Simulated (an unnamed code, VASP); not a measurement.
# One calculation of Be3TeSe2, two programs

```
Be Te Se
1.0
     4.59419    0.00000    0.00000
    -2.29709    3.97869    0.00000
     0.00000    0.00000    8.42882
Be Te Se
3 1 2
Direct
  0.00000 0.00000 0.74230
  0.00000 0.00000 0.25770
  0.00000 0.00000 0.50000
  0.00000 0.00000 0.00000
  0.33333 0.66667 0.50000
  0.66667 0.33333 0.50000
```

Alike in both runs: functional PBE; k mesh 4 × 4 × 2; occupations gaussian, width 0.15 eV; no spin polarisation.

The unnamed code relaxed the structure, and its values are those at the end. VASP's run is a single point on that final structure, the one shown.

|  | VASP | unnamed code |
| --- | --- | --- |
| version | VASP 6.6.1 | unnamed code |
| potentials or method | VASP PAW PBE potentials, release 64 (Be, Te, Se) | scalar-relativistic, plane waves, PAW |
| plane-wave cutoff (eV) | 600 | 420 |
| valence electrons in the cell | 24 | 54 |

```tsv
	VASP	unnamed code	unnamed code less VASP
gap on the k mesh at the Fermi level (eV)	none	none	-
pressure (GPa)	0.2	0.2	-0.07
rms of the force components (eV/Å)	0.009	0.002	-0.0064
```

A gap of «none» marks a metal or a gap that the smearing closes. The functional is the same, so the differences come from potentials, cutoffs and numerics. VASP's potentials hold 24 valence electrons a cell and the unnamed code's 54, so a difference there can come from the potentials and not from the codes.

The k mesh is coarse, so the values compare programs but aren't converged. Neither program's run includes spin-orbit coupling.

How long it took:

- unnamed code: 10 s of wall time on 1 thread of an Intel Xeon Platinum 8559C (Emerald Rapids), started by `dft run input.yaml --threads 1 --pin off --max-ram 2560MiB --backend cpu --events-out ev --progress --plain --runs-dir out`.

Each time is that of a single run on a shared host, so it is rough. The unnamed code's time covers its whole relaxation, of 7 steps. The unnamed code was a development build. These times show the scale of the cost.
